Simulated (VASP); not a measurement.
Crystal: Si4Ru.

```
Si Ru
1.0
     4.32577    0.00000    0.00000
     0.00000    4.32577    0.00000
     0.00000    0.00000    4.32577
Si Ru
4 1
Direct
  0.25000 0.25000 0.25000
  0.75000 0.75000 0.25000
  0.25000 0.75000 0.75000
  0.75000 0.25000 0.75000
  0.00000 0.00000 0.00000
```

The cell was generated, and may not be a known phase.

- Program: VASP 6.6.1
- Task: relaxation of cell and atoms
- Functional: PBE
- Potentials or basis: VASP PAW PBE potentials, release 64 (Si, Ru_pv)
- Cutoff: 500 eV
- k mesh: 4 × 4 × 4
- Occupations: gaussian, width 0.2 eV
- Spin: no spin polarisation

At the start: pressure 56.0 GPa; volume 16.19 Å³/atom.

**Question.** Where does the relaxation end?

**Answer.** Over 13 steps the energy falls by 1692.3 meV/atom and the volume is 17.23 Å³/atom (+6.5 %); space group P-43m (No. 215, to 0.1 Å) before and after.

Step by step:
| step | energy change (eV) | largest force (eV/Å) | pressure (GPa) | volume (Å³) |
| --- | --- | --- | --- | --- |
| 1 | 0.0000 | 13.3324 | 56.00 | 80.94 |
| 2 | -0.7743 | 0.6768 | -11.05 | 166.97 |
| 3 | -2.3801 | 0.6919 | -14.22 | 150.10 |
| 4 | -4.0781 | 0.8301 | -16.37 | 135.45 |
| 5 | -7.5594 | 0.1047 | -12.13 | 105.87 |
| 6 | -7.5247 | 2.7910 | 2.08 | 92.85 |
| 7 | -7.8339 | 0.9520 | -7.59 | 100.06 |
| 8 | -7.8423 | 1.2366 | -6.09 | 98.64 |
| 9 | -8.3130 | 0.9534 | -2.15 | 90.49 |
| 10 | -8.4302 | 0.4476 | 2.86 | 84.58 |
| 11 | -8.4312 | 0.5003 | 2.38 | 85.04 |
| 12 | -8.4537 | 0.2936 | -0.46 | 86.75 |
| 13 | -8.4613 | 0.0340 | 0.42 | 86.17 |

Final structure:
```
CELL_PARAMETERS angstrom
4.41685 0.00000 0.00000
0.00000 4.41685 0.00000
0.00000 0.00000 4.41685
ATOMIC_POSITIONS crystal
Si 0.29752 0.29752 0.29752
Si 0.70248 0.70248 0.29752
Si 0.29752 0.70248 0.70248
Si 0.70248 0.29752 0.70248
Ru 0.00000 0.00000 0.00000
```

Caveat: the k points lie up to 0.36 Å⁻¹ apart in the final cell, too coarse for converged energies and pressures of a metal.

Timing: the PBE cell relaxation behind this (5 atoms in its input) took 3.1 min (wall time) on one MPI rank of Intel Xeon (Emerald Rapids). Launch command: `mpirun -np 1 vasp_std > vasp.out`. The host was shared with other jobs.
